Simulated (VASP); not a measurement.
Input of a VASP 6.6.1 run:

Contents of INCAR:

```
PREC = Accurate
ENCUT = 410
EDIFF = 1E-6
ISMEAR = 0
SIGMA = 0.1
LREAL = F
LASPH = T
NELM = 120
ALGO = Normal
ISIF = 2
LWAVE = F
LCHARG = F
LDIPOL = T
IDIPOL = 3
DIPOL = 0.5 0.5 0.250
GGA = PE
IVDW = 12
NBANDS = 16
GGA_COMPAT = F
NELMDL = -8
```

Contents of KPOINTS:

```
regular mesh
0
Gamma
  9 9 1
```

Contents of POSCAR:

```
SiGe
1.0
    3.9206516688      0.0000000000      0.0000000000
   -1.9603258344      3.3953839446      0.0000000000
    0.0000000000      0.0000000000     17.1880094426
Si Ge
1 1
Direct
    0.3333333333      0.6666666667      0.2669308193
    0.6666666667      0.3333333333      0.2327203748
```

Potentials or basis: VASP PAW PBE potentials, release 64 (Si, Ge_d).

Run with:

```bash
$ cat potpaw_PBE.64/Si/POTCAR potpaw_PBE.64/Ge_d/POTCAR > POTCAR
$ mpirun -np 1 vasp_std > vasp.out
```

(1) What does it give for the largest force?

(2) What does it give for the dispersion energy per atom?

Results:

(1) 0.006 eV/Å.

(2) -0.173 eV.

The PBE+D3(BJ) single point behind this (2 atoms in its input) took 59 s of wall time on one MPI rank of Intel Xeon Platinum 8375C (Ice Lake). The host was shared with other jobs.
